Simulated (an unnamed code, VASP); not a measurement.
## N in VASP and in the unnamed code

Contents of INCAR:

```
  PREC = Accurate
  ENCUT = 520
  EDIFF = 1E-7
  ISMEAR = 0
  SIGMA = 0.05
  LREAL = F
  LASPH = T
  NELM = 100
  ALGO = Normal
  ISIF = 2
  LWAVE = F
  LCHARG = F
  GGA = PS
  NBANDS = 30
```

Contents of KPOINTS:

```
regular mesh
0
Gamma
  6 6 2
```

Contents of POSCAR:

```
N
1.0
   -4.6258169325      0.0000000000      0.0000000000
   -2.3129084662     -4.0060749768      0.0000000000
   -0.9637118609      1.6691979070     15.2224973438
N
8
Direct
   -0.0175626755      0.6842293422      0.8421504213
    0.1743475970      0.4923190697      0.3815657673
    0.0125433885      0.6541232782      0.7698958677
    0.2044536610      0.4622130057      0.3093112137
    0.6036360665      0.7296972668      0.1512734403
    0.4117257940      0.9216075393      0.6118580943
    0.6337421306      0.6995912028      0.0790188867
    0.4418318581      0.8915014753      0.5396035407
```

Input for the unnamed code:

```yaml
crystal:
  lattice:
    - [-4.6258169325, 0.0, 0.0]
    - [-2.3129084662, -4.0060749768, 0.0]
    - [-0.9637118609, 1.669197907, 15.2224973438]
  atoms:
    - { symbol: "N", position: [-0.0175626755, 0.6842293422, 0.8421504213] }
    - { symbol: "N", position: [0.174347597, 0.4923190697, 0.3815657673] }
    - { symbol: "N", position: [0.0125433885, 0.6541232782, 0.7698958677] }
    - { symbol: "N", position: [0.204453661, 0.4622130057, 0.3093112137] }
    - { symbol: "N", position: [0.6036360665, 0.7296972668, 0.1512734403] }
    - { symbol: "N", position: [0.411725794, 0.9216075393, 0.6118580943] }
    - { symbol: "N", position: [0.6337421306, 0.6995912028, 0.0790188867] }
    - { symbol: "N", position: [0.4418318581, 0.8915014753, 0.5396035407] }
basis:
  ecutwfc: 520.0
kpoints:
  mp_grid: { grid: [6, 6, 2] }
hamiltonian:
  xc: pbesol
scf:
  occupations: { method: gaussian, width: 0.05 }
output:
  forces: true
  stress: true
  eigenvalues: true
```

Alike in both runs: task single point; functional PBEsol; k mesh 6 × 6 × 2; occupations gaussian, width 0.05 eV; no spin polarisation.

|  | VASP | unnamed code |
| --- | --- | --- |
| version | VASP 6.6.1 | unnamed code |
| potentials or method | VASP PAW PBE potentials, release 64 (N) | scalar-relativistic, plane waves, PAW |
| plane-wave cutoff (eV) | 520 | 520 |
| valence electrons in the cell | 40 | 40 |

```tsv
	VASP	unnamed code	unnamed code less VASP
gap on the k mesh at the Fermi level (eV)	7.44	7.49	+0.045
least direct gap on the mesh (eV)	7.63	7.67	+0.044
pressure (GPa)	1.4	0.0	-1.41
traceless stress, the component that is largest in VASP (GPa)	3.08	0.00	-3.084
rms of the force components (eV/Å)	1.090	0.006	-1.0848
```

VASP's potentials were made for PBE, not for PBEsol. Atom by atom the forces differ by 1.086 eV/Å (rms over components).

Noted on VASP's run: the standard files for N, O and F lose accuracy on very short bonds.

How long it took:

|  | VASP | unnamed code |
| --- | --- | --- |
| wall time | not given | 8.9 s |
| run on | 1 core | 2 threads |
| processor | Intel Xeon 8259CL | Intel Xeon Platinum 8375C (Ice Lake) |
| launch command | `mpirun -np 1 vasp_std > vasp.out` | `dft run input.yaml --threads 2 --pin off --max-ram 4096MiB --backend cpu --events-out ev --progress --plain --runs-dir out` |

Each run was timed once on a host shared with other jobs, which can slow it. A time includes anything else that the run computed. The unnamed code was a development build. These times show the scale of the cost.
